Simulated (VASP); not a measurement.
**ZnSe: single point with PBE+D3(BJ)**

System: ZnSe, a slab with vacuum.

```xyz
2
Lattice="3.8770 0.0000 0.0000 -1.9385 3.3576 0.0000 0.0000 0.0000 28.0000" Properties=species:S:1:pos:R:3 pbc="T T T"
Zn    0.0000    2.2384   14.0000
Se    1.9385    1.1192   14.0000
```

- Program: VASP 6.6.1
- Task: single point
- Functional: PBE
- Dispersion: D3(BJ)
- Potentials or basis: VASP PAW PBE potentials, release 64 (Zn, Se)
- Cutoff: 400 eV
- k mesh: 9 × 9 × 1
- Occupations: gaussian, width 0.02 eV
- Spin: no spin polarisation

```json
{
 "Band gap on the k mesh": "2.41 eV",
 "Dispersion energy per atom": "-0.152 eV"
}
```

Levels at points of the mesh, in eV from the valence-band top:
```
           k point  band 7  band 8  band 9  band 10  band 11  band 12
(0.00, 0.00, 0.00)   -2.09    0.00    0.00     2.41     5.01     5.32
```

It took 110 s on 1 thread of Intel Xeon 8481C, on a shared host, peak memory 0.39 GiB.
